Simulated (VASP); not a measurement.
Input of a VASP 6.6.1 run:

File POSCAR:

```
ZrS2
1.0
    3.5641671124      0.0000000000      0.0000000000
   -1.7820835562      3.0866592627      0.0000000000
    0.0000000000      0.0000000000      5.9350537783
Zr S
1 2
Direct
    0.0000000000      0.0000000000      0.0000000000
    0.3333333333      0.6666666667      0.2515421988
    0.6666666667      0.3333333333      0.7484578012
```

The input INCAR.step1:

```
  ALGO = Normal
  EDIFF = 1E-5
  ENCUT = 550
  GGA = PE
  GGA_COMPAT = False
  ISMEAR = -1
  LASPH = True
  LCHARG = False
  LMAXMIX = 4
  LREAL = False
  LSORBIT = True
  LWAVE = True
  MAGMOM = 0 0 0 0 0 0 0 0 0
  NBANDS = 37
  NELM = 200
  PREC = Accurate
  SIGMA = 0.02
```

The input INCAR.step2:

```
  ALGO = Normal
  EDIFF = 1E-6
  ENCUT = 550
  GGA_COMPAT = False
  ISIF = 2
  ISMEAR = -1
  ISTART = 1
  LASPH = True
  LCHARG = True
  LMAXMIX = 4
  LMIXTAU = True
  LORBIT = 11
  LORBMOM = True
  LREAL = False
  LSORBIT = True
  LVHAR = True
  LWAVE = False
  MAGMOM = 0 0 0 0 0 0 0 0 0
  METAGGA = R2SCAN
  NBANDS = 37
  NELM = 200
  PREC = Accurate
  SIGMA = 0.02
```

File KPOINTS:

```
k-points
0
Gamma
  12 12 4
```

Potentials or basis: VASP PAW PBE potentials, release 64 (Zr_sv, S).

The run is started by

```console
$ cat potpaw_PBE.64/Zr_sv/POTCAR potpaw_PBE.64/S/POTCAR > POTCAR
$ cp INCAR.step1 INCAR
$ mpirun -np 1 vasp_ncl > vasp.out
$ cp INCAR.step2 INCAR
$ mpirun -np 1 vasp_ncl > vasp.out
```

**Question.** Predict the net moment.

**Answer.** 0.00 μB per cell.

**Question.** Predict the largest force.

**Answer.** 0.044 eV/Å.

Forces on the atoms (eV/Å):
```
Zr   0.000  0.000  0.000
S    0.000  0.000 -0.044
S    0.000  0.000  0.044
```

Caveat: the cell differs from its parent crystal (epitaxial xy strain -3.0%); the PAW data sets were made with another functional, which shifts forces and pressure a little.

A run of the r2SCAN single point with spin-orbit coupling behind this (3 atoms in its input) took 39 min on one MPI rank of Intel Xeon Platinum 8259CL (Skylake/Cascade Lake). The host was shared with other jobs, which can slow a run.
